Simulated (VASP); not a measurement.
The system is Fe.

```
Fe
1.0
     0.00000    2.51451    2.51451
     2.51451    0.00000    2.51451
     2.51451    2.51451    0.00000
Fe
2
Direct
  0.12500 0.12500 0.12500
  0.87500 0.87500 0.87500
```

This isn't the form of Fe at room conditions, which is bcc.

- Program: VASP 6.6.1
- Task: relaxation of cell and atoms
- Functional: r2SCAN
- Potentials or basis: VASP PAW PBE potentials, release 64 (Fe)
- Cutoff: 660 eV
- k mesh: 11 × 11 × 11
- Occupations: fermi-dirac, width 0.1 eV
- Spin: no spin polarisation

At the start: pressure -17.4 GPa; volume 15.90 Å³/atom.

Where does the relaxation end?

Over 4 steps the energy falls by 126.4 meV/atom and the volume is 13.84 Å³/atom (-12.9 %); space group Fd-3m (No. 227, to 0.1 Å) before and after.

Step by step:
```
step  energy change (eV)  largest force (eV/Å)  pressure (GPa)  volume (Å³)
   1              0.0000                0.0000          -17.39        31.80
   2             -0.0116                0.0000           27.01        24.50
   3             -0.2527                0.0000           -0.45        27.76
   4             -0.2528                0.0000            0.02        27.68
```

Final structure:
```xyz
2
Lattice="0.0000 2.4011 2.4011 2.4011 0.0000 2.4011 2.4011 2.4011 0.0000" Properties=species:S:1:pos:R:3 pbc="T T T"
Fe    0.6003    0.6003    0.6003
Fe    4.2019    4.2019    4.2019
```

Caveat: the PAW data sets were made with another functional, which shifts forces and pressure a little; the run has no spin polarisation.

Run time: the r2SCAN cell relaxation behind this (2 atoms in its input) took 17 min of wall time on one MPI rank of Intel Xeon 8259CL. Launch command: `mpirun -np 1 vasp_std > vasp.out`. The host was shared with other jobs.
